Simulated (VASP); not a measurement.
Wanted: the native input for a VASP 6.6.1 run.

```
Task                   : single point
Functional             : PBE
Potentials or basis    : VASP PAW PBE potentials, release 64 (Rb_sv)
Cutoff                 : 520 eV
k mesh                 : 14 × 14 × 14
Occupations            : gaussian, width 0.1 eV
Spin                   : no spin polarisation
Dipole correction      : no
Further INCAR settings : ALGO = Normal; EDIFF = 1e-06; NBANDS = 16
```

The structure of Rb lies in POSCAR:

```
Rb
1.0
   -4.4478207954      4.4478207954      2.3924929643
    4.4478207954     -4.4478207954      2.3924929643
    4.4478207954      4.4478207954     -2.3924929643
Rb
2
Direct
    0.2500000000      0.7500000000      0.5000000000
    0.5000000000      0.5000000000      0.0000000000
```

The cell was generated, and may not be a known phase.

One way to write it, as run:

INCAR

```
PREC = Accurate ; ENCUT = 520
EDIFF = 1E-6 ; ISMEAR = 0
SIGMA = 0.1 ; LREAL = False
LASPH = True ; NELM = 100
ALGO = Normal ; ISIF = 2
LWAVE = False ; LCHARG = False
GGA = PE ; NBANDS = 16
```

KPOINTS

```
regular mesh
0
Gamma
  14 14 14
```

Potentials or basis: VASP PAW PBE potentials, release 64 (Rb_sv).

Launch:

```sh
$ cat potpaw_PBE.64/Rb_sv/POTCAR > POTCAR
$ mpirun -np 1 vasp_std > vasp.out
```

It gave:

```yaml
Pressure: 0.0 GPa
Band_gap_on_the_k_mesh: zero (bands 9 and 10 overlap by 1.45 eV)
```

It took 7.4 min on 1 thread of Intel(R) Xeon(R) Platinum 8488C (Sapphire Rapids), with other jobs on the host, peak memory 0.76 GiB.
